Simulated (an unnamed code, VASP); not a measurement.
IrO: VASP beside the unnamed code

```
Ir O
1.0
     3.22305    0.00000    0.00000
    -1.61152    2.79124    0.00000
     0.00000    0.00000    5.33887
Ir O
2 2
Direct
  0.00000 0.00000 0.00000
  0.00000 0.00000 0.50000
  0.33333 0.66667 0.25000
  0.66667 0.33333 0.75000
```

Alike in both runs: functional PBE; k mesh 18 × 18 × 8; occupations gaussian, width 0.1 eV; no spin polarisation.

The unnamed code relaxed the structure, and its values are those at the end. VASP's run is a single point on that final structure, the one shown.

```csv
,VASP,unnamed code
version,VASP 6.6.1,unnamed code
potentials or method,"VASP PAW PBE potentials, release 64 (Ir, O)","scalar-relativistic, plane waves, PAW"
plane-wave cutoff (eV),520,420
valence electrons in the cell,30,46
```

|  | VASP | unnamed code | unnamed code less VASP |
| --- | --- | --- | --- |
| gap on the k mesh at the Fermi level (eV) | none | none | - |
| pressure (GPa) | 0.4 | 0.0 | -0.40 |

A gap of «none» marks a metal or a gap that the smearing closes. With one functional, cell and mesh, what is left measures potentials, basis and numerics. VASP's potentials hold 30 valence electrons a cell and the unnamed code's 46, so a difference there can come from the potentials and not from the codes.

Spin-orbit coupling is off throughout.

Run times:

- unnamed code: 35 s of wall time on 1 thread of an Intel Xeon 6975P-C (Granite Rapids), started by `dft run input.yaml --threads 1 --pin off --max-ram 2560MiB --backend cpu --events-out ev --progress --plain --runs-dir out`.

Each run was timed once on a shared host, so it is rough. The unnamed code's time covers its whole relaxation, of 6 steps. The unnamed code was a development build. These times show the scale of the cost.
